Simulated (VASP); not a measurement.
Set up this calculation in VASP 6.6.1, as the native input.

- Task: single point
- Functional: LDA
- Potentials or basis: VASP PAW LDA potentials, release 64 (Ba_sv, H)
- Cutoff: 500 eV
- k mesh: 10 × 10 × 10
- Occupations: gaussian, width 0.03 eV
- Spin: no spin polarisation
- Dipole correction: no
- Further INCAR settings: ALGO = Normal; EDIFF = 1e-06; NBANDS = 15

The structure of BaH4 lies in POSCAR:

```
BaH4
1.0
   -1.7913128871      1.7913128871      3.1286870967
    1.7913128871     -1.7913128871      3.1286870967
    1.7913128871      1.7913128871     -3.1286870967
Ba H
1 4
Direct
    0.0000000000      0.0000000000      0.0000000000
    0.7500000000      0.2500000000      0.5000000000
    0.2500000000      0.7500000000      0.5000000000
    0.4064737689      0.4064737689      0.0000000000
    0.5935262311      0.5935262311      0.0000000000
```

One way to write it, as run:

INCAR

```
PREC = Accurate ; ENCUT = 500
EDIFF = 1E-6 ; ISMEAR = 0
SIGMA = 0.03 ; LREAL = False
LASPH = True ; NELM = 120
ALGO = Normal ; ISIF = 2
LWAVE = False ; LCHARG = False
NBANDS = 15 ; GGA_COMPAT = False
```

KPOINTS

```
Automatic mesh
0
Gamma
  10 10 10
```

Potentials or basis: VASP PAW LDA potentials, release 64 (Ba_sv, H).

Command:

```sh
$ cat potpaw_LDA.64/Ba_sv/POTCAR potpaw_LDA.64/H/POTCAR > POTCAR
$ mpirun -np 1 vasp_std > vasp.out
```

Results of the run:

| Item | Value |
| --- | --- |
| Pressure | 22.5 GPa |
| Largest force | 2.295 eV/Å |
| Band gap on the k mesh | zero (bands 7 and 8 overlap by 0.35 eV) |

Caveat: the cell stands under pressure; spin-orbit coupling is left out, which moves the levels of the heavy elements; forces of over 1 eV/Å act on the atoms, so gaps and moduli don't describe the material at rest.

Wall time 59 s on 1 thread of Intel(R) Xeon(R) Processor (Emerald Rapids) (shared host), peak memory 0.19 GiB.
